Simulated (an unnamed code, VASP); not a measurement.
## CaH3: VASP beside the unnamed code

File INCAR:

```
  ALGO = Normal
  EDIFF = 1E-7
  EDIFFG = -0.04
  ENCUT = 500
  GGA = PE
  GGA_COMPAT = False
  IBRION = 2
  ISIF = 3
  ISMEAR = 0
  LASPH = True
  LCHARG = False
  LREAL = False
  LWAVE = False
  NELM = 120
  NELMIN = 4
  NSW = 90
  PREC = Accurate
  SIGMA = 0.1
```

Contents of KPOINTS:

```
k-points
0
Gamma
  6 6 6
```

The input POSCAR:

```
CaH3
1.0
    3.5666516038      0.0000000000      0.0000000000
    0.0000000000      3.5666516038      0.0000000000
    0.0000000000      0.0000000000      3.5666516038
Ca H
1 3
Direct
    0.0000000000      0.0000000000      0.0000000000
    0.0000000000      0.5000000000      0.5000000000
    0.5000000000      0.0000000000      0.5000000000
    0.5000000000      0.5000000000      0.0000000000
```

Input for the unnamed code:

```yaml
crystal:
  lattice:
    - [3.5666516038, 0.0, 0.0]
    - [0.0, 3.5666516038, 0.0]
    - [0.0, 0.0, 3.5666516038]
  atoms:
    - { symbol: Ca, position: [0.0, 0.0, 0.0] }
    - { symbol: H, position: [0.0, 0.5, 0.5] }
    - { symbol: H, position: [0.5, 0.0, 0.5] }
    - { symbol: H, position: [0.5, 0.5, 0.0] }
basis:
  ecutwfc: 420
kpoints:
  mp_grid: { grid: [6, 6, 6] }
hamiltonian:
  xc: pbe
scf:
  occupations: { method: gaussian, width: 0.1 }
  lower_state_search: "off"
output:
  forces: true
  stress: true
  eigenvalues: true
relax:
  adjacent_minimum: "off"
  f_tol: 0.04
  max_steps: 70
  cell: { stress_tol: 0.4 }
```

Alike in both runs: task relaxation of cell and atoms; functional PBE; k mesh 6 × 6 × 6; occupations gaussian, width 0.1 eV; no spin polarisation.

|  | VASP | unnamed code |
| --- | --- | --- |
| version | VASP 6.6.1 | unnamed code |
| potentials or method | VASP PAW PBE potentials, release 64 (Ca_sv, H), cutoff 500 eV | scalar-relativistic, plane waves, PAW |
| valence electrons in the cell | 13 | 13 |

```csv
,VASP,unnamed code,unnamed code less VASP
"gap on the k mesh at the Fermi level, each at its own relaxed structure (eV)",none,none,-
relaxed volume (Å³/atom),10.06,9.96,-0.103
relaxed cell length with the largest relative difference (Å),3.427,3.415,-0.0117
```

A gap of «none» marks a metal or a gap that the smearing closes.

How long it took:

- unnamed code: 2.4 s of wall time on 1 thread of an Arm Neoverse V2, started by `dft run input.yaml --threads 1 --pin off --max-ram 2560MiB --backend cpu --events-out ev --progress --plain --runs-dir out`.

Each time is that of a single run on a host shared with other jobs, which can slow it. The unnamed code's time covers its whole relaxation, of 4 steps. The unnamed code was a development build. These times show the scale of the cost.
